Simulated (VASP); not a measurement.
Write the native input for VASP 6.6.1 that does the following.

```yaml
Task: relaxation of cell and atoms
Functional: PBE
Potentials_or_basis: VASP PAW PBE potentials, release 64 (In_d)
Cutoff: 600 eV
k_mesh: 18 × 18 × 17
Occupations: fermi-dirac, width 0.05 eV
Spin: no spin polarisation
Target_pressure: 280 GPa
Dipole_correction: no
Further_INCAR_settings: ALGO = Normal; EDIFF = 1e-06; IBRION = 2; EDIFFG = -0.005; NSW = 60; ISIF = 3
```

The structure of In lies in POSCAR:

```
In
1.0
    2.4363444807      0.0000000000      0.0000000000
   -1.2181722403      2.1099362126      0.0000000000
    0.0000000000      0.0000000000      2.2901638118
In
1
Direct
    0.0000000000      0.0000000000      0.0000000000
```

This isn't the form of In at room conditions, which is tetragonal.

These files were run (other wordings do the same):

INCAR

```
SYSTEM = In
ALGO = Normal
EDIFF = 1E-6
EDIFFG = -0.005
ENCUT = 600
GGA = PE
IBRION = 2
ISIF = 3
ISMEAR = -1
LASPH = .True.
LCHARG = .False.
LREAL = .False.
LWAVE = .False.
NELM = 60
NSW = 60
PREC = Accurate
PSTRESS = 2800.0
SIGMA = 0.05
```

KPOINTS

```
k-points
0
Gamma
  18 18 17
  0 0 0
```

Potentials or basis: VASP PAW PBE potentials, release 64 (In_d).

The run is started by

```console
$ cat potpaw_PBE.64/In_d/POTCAR > POTCAR
$ mpirun -np 1 vasp_std > vasp.out
```

It gave:

```yaml
Relaxed_volume: 11.87 Å³/atom
Relaxed_cell: a = 2.428 Å, b = 2.428 Å, c = 2.326 Å, α = 90.00°, β = 90.00°, γ = 120.00°
Space_group_after_relaxing_to_0.1_Å: P6/mmm (No. 191)
Energy_change_on_relaxing_the_run_minimises_the_enthalpy: -190.2 meV/atom
Ionic_steps: 7
Pressure_after_relaxing: 280.0 GPa
Band_gap_on_the_k_mesh: zero (an odd number of electrons rules out a gap without spin polarisation)
```

Caveat: the cell is relaxed towards a set pressure, so the run minimises the enthalpy, not the energy; spin-orbit coupling is left out, which moves the levels of the heavy elements.

Run time: 100 s on 1 thread of Intel(R) Xeon(R) Platinum 8488C (Sapphire Rapids), on a shared host, peak memory 0.17 GiB.
